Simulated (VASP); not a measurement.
A run of VASP 6.6.1:

Contents of INCAR:

```
ALGO     = Normal         # electronic algorithm
EDIFF    = 1E-6           # SCF threshold, eV
ENCUT    = 500            # plane-wave cutoff, eV
GGA      = CA             # functional
GGA_COMPAT= False        
ISIF     = 2              # what is computed and relaxed
ISMEAR   = 0              # smearing method
ISPIN    = 2              # spin polarisation
LASPH    = True           # aspherical terms in the spheres
LCHARG   = True           # write CHGCAR
LDAU     = True           # DFT+U
LDAUJ    = 0 0          
LDAUL    = 2 -1           # shell
LDAUPRINT= 1            
LDAUTYPE = 2            
LDAUU    = 1 0            # U, eV
LELF     = True           # ELF
LMAXMIX  = 4              # l up to which the mixer works
LORBIT   = 11             # projections on sites
LREAL    = False          # projectors in reciprocal space
LVHAR    = True         
LWAVE    = False          # write WAVECAR
MAGMOM   = 4.63 -0.03     # initial moments
NBANDS   = 20             # bands
NELM     = 200            # most SCF steps
PREC     = Accurate       # precision mode
SIGMA    = 0.05           # smearing width, eV
```

The input KPOINTS:

```
k-points
0
Gamma
  6 6 6
```

File POSCAR:

```
MnSe
1.0
    3.3674493900      0.0000000000      0.0000000000
    0.0000000000      3.3674493900      0.0000000000
    0.0000000000      0.0000000000      3.3674493900
Mn Se
1 1
Direct
    0.0000000000      0.0000000000      0.0000000000
    0.5000000000      0.5000000000      0.5000000000
```

Potentials or basis: VASP PAW LDA potentials, release 64 (Mn_pv, Se).

The run is started by

```console
$ cat potpaw_LDA.64/Mn_pv/POTCAR potpaw_LDA.64/Se/POTCAR > POTCAR
$ mpirun -np 1 vasp_std > vasp.out
```

Hardware: 1 thread of Intel(R) Xeon(R) Processor (Emerald Rapids), on a shared host.

Problem. Estimate the wall time of this run.

Solution. Wall time 44 s on 1 thread of Intel(R) Xeon(R) Processor (Emerald Rapids) (shared host), peak memory 0.15 GiB. Counts: scf iterations 15, k points 20.
